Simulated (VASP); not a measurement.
Crystal: BaTiO3.

```
Ba Ti O
1.0
     2.86317    1.65305    2.35650
    -2.86317    1.65305    2.35650
     0.00000   -3.30611    2.35650
Ba Ti O
1 1 3
Direct
  0.99460 0.99460 0.99460
  0.48035 0.48035 0.48035
  0.51120 0.51120 0.02185
  0.02185 0.51120 0.51120
  0.51120 0.02185 0.51120
```

```yaml
Program: VASP 6.6.1
Task: relaxation of cell and atoms
Functional: LDA
Potentials_or_basis: VASP PAW LDA potentials, release 64 (Ba_sv, Ti_sv, O)
Cutoff: 600 eV
k_mesh: 9 × 9 × 9
Occupations: gaussian, width 0.02 eV
Spin: no spin polarisation
```

At the start: pressure -8.6 GPa; volume 13.38 Å³/atom.

**Question.** How do energy, volume and symmetry change on relaxing?

**Answer.** Over 17 steps the energy falls by 27.4 meV/atom and the volume is 12.42 Å³/atom (-7.2 %); space group R3m (No. 160, to 0.1 Å) before and after.

Step by step:
```csv
step,energy change (eV),largest force (eV/Å),pressure (GPa),volume (Å³)
1,0.0000,0.1056,-8.63,66.92
2,0.0262,1.5209,11.40,60.18
3,-0.0945,0.6319,-0.30,63.62
4,-0.1235,0.2991,0.09,62.77
5,-0.1296,0.1979,0.83,62.07
6,-0.1334,0.1226,-0.97,62.55
7,-0.1335,0.1274,-0.85,62.52
8,-0.1365,0.0510,-0.20,62.27
9,-0.1367,0.0399,0.01,62.19
10,-0.1370,0.0237,0.00,62.16
11,-0.1371,0.0192,-0.01,62.14
12,-0.1371,0.0121,-0.04,62.13
13,-0.1372,0.0070,-0.06,62.12
14,-0.1372,0.0072,-0.05,62.12
15,-0.1372,0.0064,0.08,62.07
16,-0.1372,0.0068,0.02,62.09
17,-0.1372,0.0015,0.00,62.10
```

Final structure:
```
Ba Ti O
1.0
     2.79851    1.61572    2.28896
    -2.79851    1.61572    2.28896
     0.00000   -3.23145    2.28896
Ba Ti O
1 1 3
Cartesian
  0.0000 0.0000 6.8642
  0.0000 0.0000 3.3686
  0.0000 1.6009 2.3554
  -1.3864 -0.8004 2.3554
  1.3864 -0.8004 2.3554
```

The LDA cell relaxation behind this (5 atoms in its input) needed 32 min on one MPI rank of virtual AMD Turin. Launch command: `mpirun -np 1 vasp_std > vasp.out`. The host was shared with other jobs.
